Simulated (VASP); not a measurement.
# Sb in VASP: single point with PBE

Aim: the single point of Sb with PBE.

All numbers are computed with VASP 6.6.1; they aren't measurements. Logs are shortened: lines on timing, memory, paths and dates and some standing lists are left out, and cuts for length are marked.

## 1. The cell of the first run

The cell holds a slab with vacuum, 6 atoms: a = 3.388 Å, b = 3.388 Å, c = 24.979 Å, α = 90.00°, β = 90.00°, γ = 90.00°.

## 2. Single point, PBE

Contents of INCAR:

```
SYSTEM = Sb
PREC = Accurate ; ENCUT = 400
EDIFF = 1E-6 ; ISMEAR = -1
SIGMA = 0.05 ; LREAL = .FALSE.
LASPH = .TRUE. ; NELM = 120
ALGO = Normal ; ISIF = 2
LWAVE = .FALSE. ; LCHARG = .TRUE.
LDIPOL = .TRUE. ; IDIPOL = 3
DIPOL = 0.5 0.5 0.500 ; GGA = PE
LELF = .TRUE. ; LVHAR = .TRUE.
LVACPOTAV = .TRUE. ; NBANDS = 24
GGA_COMPAT = .FALSE. ; NELMDL = -8
```

Contents of KPOINTS:

```
regular mesh
0
G
  10 10 1
  0 0 0
```

Contents of POSCAR:

```
Sb
1.0
    3.3880510169      0.0000000000      0.0000000000
    0.0000000000      3.3880510169      0.0000000000
    0.0000000000      0.0000000000     24.9786000000
Sb
6
Direct
    0.2500000000      0.2500000000      0.2646858619
    0.7500000000      0.7500000000      0.3501435964
    0.2500000000      0.2500000000      0.4495856812
    0.7500000000      0.7500000000      0.5504143527
    0.2500000000      0.2500000000      0.6498563896
    0.7500000000      0.7500000000      0.7353141183
```

Potentials or basis: VASP PAW PBE potentials, release 64 (Sb).

On the command line:

```console
$ cat potpaw_PBE.64/Sb/POTCAR > POTCAR
$ mpirun -np 1 vasp_std > vasp.out
```

OUTCAR:

```text
SYSTEM = Sb
   PREC = Accurate
   ENCUT = 400
   EDIFF = 1E-6
   ISMEAR = -1
   LREAL = .FALSE.
   LASPH = .TRUE.
   NELM = 120
   ISIF = 2
   GGA = PE
   NELMDL = -8

 ion  position               nearest neighbor table
   1  0.250  0.250  0.265-   2 3.21   2 3.21   2 3.21   2 3.21
   2  0.750  0.750  0.350-   1 3.21   1 3.21   1 3.21   1 3.21   3 3.45   3 3.45   3 3.45   3 3.45

   3  0.250  0.250  0.450-   2 3.45   2 3.45   2 3.45   2 3.45   4 3.48   4 3.48   4 3.48   4 3.48

   4  0.750  0.750  0.550-   5 3.45   5 3.45   5 3.45   5 3.45   3 3.48   3 3.48   3 3.48   3 3.48

   5  0.250  0.250  0.650-   6 3.21   6 3.21   6 3.21   6 3.21   4 3.45   4 3.45   4 3.45   4 3.45

   6  0.750  0.750  0.735-   5 3.21   5 3.21   5 3.21   5 3.21

  LATTYP: Found a simple tetragonal cell.
 ALAT       =     3.3880510169
 C/A-ratio  =     7.3725572240

  Lattice vectors:

 A1 = (   3.3880510169,   0.0000000000,   0.0000000000)
 A2 = (   0.0000000000,   3.3880510169,   0.0000000000)
 A3 = (   0.0000000000,   0.0000000000,  24.9786000000)

Analysis of symmetry for initial positions (statically):
=====================================================================
 Subroutine PRICEL returns:
 Original cell was already a primitive cell.

 Routine SETGRP: Setting up the symmetry group for a
 simple tetragonal supercell.

 Subroutine GETGRP returns: Found 16 space group operations
 (whereof  4 operations were pure point group operations)
 out of a pool of 16 trial point group operations.

The static configuration has the point symmetry C_2h.
 The point group associated with its full space group is D_4h.

Analysis of symmetry for dynamics (positions and initial velocities):
=====================================================================
 Subroutine PRICEL returns:
 Original cell was already a primitive cell.

 Routine SETGRP: Setting up the symmetry group for a
 simple tetragonal supercell.

 Subroutine GETGRP returns: Found 16 space group operations
 (whereof  4 operations were pure point group operations)
 out of a pool of 16 trial point group operations.

The dynamic configuration has the point symmetry C_2h.
 The point group associated with its full space group is D_4h.

 Subroutine INISYM returns: Found 16 space group operations
 (whereof  4 operations are pure point group operations),
 and found     1 'primitive' translations

----------------------------------------------------------------------------------------

                                     Primitive cell

  volume of cell :     286.7266

  direct lattice vectors                    reciprocal lattice vectors
     3.388051017  0.000000000  0.000000000     0.295154942  0.000000000  0.000000000
     0.000000000  3.388051017  0.000000000     0.000000000  0.295154942  0.000000000
     0.000000000  0.000000000 24.978600000     0.000000000  0.000000000  0.040034269

  length of vectors
     3.388051017  3.388051017 24.978600000     0.295154942  0.295154942  0.040034269

  position of ions in fractional coordinates (direct lattice)
     0.250000000  0.250000000  0.264685862
     0.750000000  0.750000000  0.350143596
     0.250000000  0.250000000  0.449585681
     0.750000000  0.750000000  0.550414353
     0.250000000  0.250000000  0.649856390
     0.750000000  0.750000000  0.735314118

  ion indices of the primitive-cell ions
   primitive index   ion index
                 1           1
                 2           2
                 3           3
                 4           4
                 5           5
                 6           6

----------------------------------------------------------------------------------------

 KPOINTS: regular mesh

Automatic generation of k-mesh.
 Grid dimensions read from file:
 generate k-points for:   10   10    1

 Generating k-lattice:

  Cartesian coordinates                     Fractional coordinates (reciprocal lattice)
     0.029515494  0.000000000  0.000000000     0.100000000  0.000000000  0.000000000
     0.000000000  0.029515494  0.000000000     0.000000000  0.100000000  0.000000000
     0.000000000  0.000000000  0.040034269     0.000000000  0.000000000  1.000000000

  Length of vectors
     0.029515494  0.029515494  0.040034269

  Shift w.r.t. Gamma in fractional coordinates (k-lattice)
     0.000000000  0.000000000  0.000000000

 Subroutine IBZKPT returns following result:
 ===========================================

 Found     21 irreducible k-points:

 Following reciprocal coordinates:
            Coordinates               Weight
  0.000000  0.000000  0.000000      1.000000
  0.100000  0.000000  0.000000      4.000000
  0.200000  0.000000  0.000000      4.000000
  0.300000  0.000000  0.000000      4.000000
  0.400000  0.000000  0.000000      4.000000
  0.500000  0.000000  0.000000      2.000000
[... 13 lines left out ...]
  0.500000  0.400000  0.000000      4.000000
  0.500000  0.500000  0.000000      1.000000
   k-points           NKPTS =     21   k-points in BZ     NKDIM =     21   number of bands    NBANDS=     24
   number of dos      NEDOS =    301   number of ions     NIONS =      6
   total plane-waves  NPLWV =  96768
   dimension x,y,z NGX =    24 NGY =   24 NGZ =  168
   dimension x,y,z NGXF=    48 NGYF=   48 NGZF=  336
   ions per type =               6
   NGX,Y,Z   is equivalent  to a cutoff of  11.78, 11.78, 11.18 a.u.
   NGXF,Y,Z  is equivalent  to a cutoff of  23.55, 23.55, 22.36 a.u.
 SYSTEM =  Sb
   PREC   = accura    normal or accurate (medium, high low for compatibility)
   ISTART =      0    job   : 0-new  1-cont  2-samecut
   ICHARG =      2    charge: 1-file 2-atom 10-const
   ISPIN  =      1    spin polarized calculation?
   LNONCOLLINEAR =      F non collinear calculations
   LSORBIT =      F    spin-orbit coupling
   LASPH  =      T    aspherical Exc in radial PAW
   ENCUT  =  400.0 eV  29.40 Ry    5.42 a.u.   5.53  5.53 40.73*2*pi/ulx,y,z
   NELM   =    120;   NELMIN=  2; NELMDL= -8     # of ELM steps
   EDIFF  = 0.1E-05   stopping-criterion for ELM
   LREAL  =      F    real-space projection
   EDIFFG = 0.1E-04   stopping-criterion for IOM
   NSW    =      0    number of steps for IOM
   IBRION =     -1    ionic relax: 0-MD 1-quasi-New 2-CG
   NFREE  =      0    steps in history (QN), initial steepest desc. (CG)
   ISIF   =      2    stress and relaxation
   ISYM   =      2    0-nonsym 1-usesym 2-fastsym
   POTIM  = 0.5000    time-step for ionic-motion
   TEBEG  =    0.0;   TEEND  =   0.0 temperature during run
   PSTRESS=    0.0 pullay stress
   NELECT =      30.0000    total number of electrons
   NUPDOWN=      -1.0000    fix difference up-down
   EMIN   =  10.00;   EMAX   =-10.00  energy-range for DOS
   EFERMI =   0.00;   METHOD = LEGACY
   ISMEAR =    -1;   SIGMA  =   0.05  broadening in eV -4-tet -1-fermi 0-gaus
   EFERMI_NEDOS =   21; number of points for ismear=-14 and -15
   IALGO  =     38    algorithm
   IMIX   =      4    mixing-type and parameters
     AMIX     =   0.40;   BMIX     =  1.00
     AMIX_MAG =   1.60;   BMIX_MAG =  1.00
  volume/ion in A,a.u.               =      47.79       322.49
  Fermi-wavevector in a.u.,A,eV,Ry     =   0.771423  1.457778  8.096738  0.595093
  Thomas-Fermi vector in A             =   1.872838
   LORBIT       =      0    0 simple, 1 ext, 2 COOP (PROOUT), +10 PAW based schemes
   GGA     = PE    functional components
   LHFCALC =     F    Hartree Fock is set to
   AEXX    =    0.0000 exact exchange contribution
   IVDW    =     0    specifies the selected vdW correction
   LEPSILON=     F    determine dielectric tensor
   LRPA    =     F    only Hartree local field effects (RPA)
 non-spin polarized calculation
  energy-cutoff  :      400.00
  volume of cell :      286.73
 maximum number of plane-waves:      5273
 NGX is ok and might be reduce to    24

 dipolmoment           0.000000      0.000000      0.000000 electrons x Angstroem

 number of electron      30.0000005 magnetization

 dipolmoment           0.000000      0.000000     -0.000000 electrons x Angstroem

 Free energy of the ion-electron system (eV)
  ---------------------------------------------------
  ext. energy  EPLUGINS =         0.00000000
  ---------------------------------------------------
  free energy    TOTEN  =       -22.62147680 eV

  energy without entropy =      -22.60009830  energy(sigma->0) =      -22.61078755

 E-fermi :   2.9358     XC(G=0):  -6.4250

 val. band max:        2.9199856929   @ k =   0.5000   0.5000   0.0000
 cond. band min:       2.9869290720   @ k =   0.1000   0.0000   0.0000
 fundamental gap:      0.0669433791
 Fermi energy:         2.9357819185

 k-point     1 :       0.0000    0.0000    0.0000
  band No.  band energies     occupation
      1      -9.7271      2.00000
      2      -9.5578      2.00000
      3      -8.6119      2.00000
      4      -7.3892      2.00000
      5      -5.9336      2.00000
      6      -5.0802      2.00000
[... 16 lines left out ...]
     23       7.1635      0.00000
     24       7.1635      0.00000

 k-point     2 :       0.1000    0.0000    0.0000
  band No.  band energies     occupation
      1      -9.5977      2.00000
      2      -9.4284      2.00000
      3      -8.4879      2.00000
      4      -7.2753      2.00000
      5      -5.8435      2.00000
      6      -5.0220      2.00000
[... 16 lines left out ...]
     23       7.1102      0.00000
     24       7.2190      0.00000

 k-point     3 :       0.2000    0.0000    0.0000
  band No.  band energies     occupation
      1      -9.2114      2.00000
      2      -9.0427      2.00000
      3      -8.1214      2.00000
      4      -6.9468      2.00000
      5      -5.6099      2.00000
      6      -4.9106      2.00000
[... 16 lines left out ...]
     23       7.3244      0.00000
     24       7.3358      0.00000
[... 433 lines left out ...]
 k-point    20 :       0.5000    0.4000    0.0000
  band No.  band energies     occupation
      1      -5.0310      2.00000
      2      -5.0309      2.00000
      3      -4.8391      2.00000
      4      -4.8391      2.00000
      5      -4.5816      2.00000
      6      -4.5815      2.00000
[... 16 lines left out ...]
     23       3.6386      0.00000
     24       3.6386      0.00000

 k-point    21 :       0.5000    0.5000    0.0000
  band No.  band energies     occupation
      1      -4.6612      2.00000
      2      -4.6611      2.00000
      3      -4.4777      2.00000
      4      -4.4777      2.00000
      5      -4.2784      2.00000
      6      -4.2784      2.00000
[... 16 lines left out ...]
     23       3.3812      0.00027
     24       3.3812      0.00027

------------------------ aborting loop because EDIFF is reached ----------------------------------------

  FORCE on cell =-STRESS in cart. coord.  units (eV):
  Direction    XX          YY          ZZ          XY          YZ          ZX
  --------------------------------------------------------------------------------------
  -------------------------------------------------------------------------------------
  Total       -1.2099590     -1.2099590     -0.1195522      0.0000000     -0.0000000      0.0000000
  in kB       -6.7610362     -6.7610362     -0.6680366      0.0000000     -0.0000000      0.0000000
  external PRESSURE =      -4.7300363 kB  Pullay stress =       0.0000000 kB

 VOLUME and BASIS-vectors are now :
 -----------------------------------------------------------------------------
  energy-cutoff  :      400.00
  volume of cell :      286.73
      direct lattice vectors                 reciprocal lattice vectors
     3.388051017  0.000000000  0.000000000     0.295154942  0.000000000  0.000000000
     0.000000000  3.388051017  0.000000000     0.000000000  0.295154942  0.000000000
     0.000000000  0.000000000 24.978600000     0.000000000  0.000000000  0.040034269

 POSITION                                       TOTAL-FORCE (eV/Angst)
 -----------------------------------------------------------------------------------
      0.84701      0.84701      6.61148         0.000000      0.000000      0.007354
      2.54104      2.54104      8.74610        -0.000000     -0.000000      0.001680
      0.84701      0.84701     11.23002        -0.000000     -0.000000     -0.004886
      2.54104      2.54104     13.74858        -0.000000     -0.000000      0.004886
      0.84701      0.84701     16.23250         0.000000      0.000000     -0.001680
      2.54104      2.54104     18.36712         0.000000      0.000000     -0.007354
 -----------------------------------------------------------------------------------
    total drift:                               -0.000000     -0.000000     -0.000002

  FREE ENERGIE OF THE ION-ELECTRON SYSTEM (eV)
  ---------------------------------------------------
  free  energy   TOTEN  =       -22.6214768039 eV

  energy  without entropy=      -22.6000983027  energy(sigma->0) =      -22.61078755

 vacuum level on the upper side and lower side of the slab         7.187         7.187
```

It took 85 s on 1 thread of Intel Xeon 8481C, shared host; peak memory 0.3 GiB.

What came out:

* Free energy: -22.6215 eV
* Largest force: 0.007 eV/Å
* Band gap on the k mesh: zero (bands 15 and 16 overlap by 3.11 eV)

Forces on the atoms (eV/Å):
```
Sb   0.000  0.000  0.007
Sb   0.000  0.000  0.002
Sb   0.000  0.000 -0.005
Sb   0.000  0.000  0.005
Sb   0.000  0.000 -0.002
Sb   0.000  0.000 -0.007
```

Caveat: spin-orbit coupling is left out, which moves the levels of the heavy elements.

The gap in the log of VASP goes by the Fermi energy; the results here count the filled bands.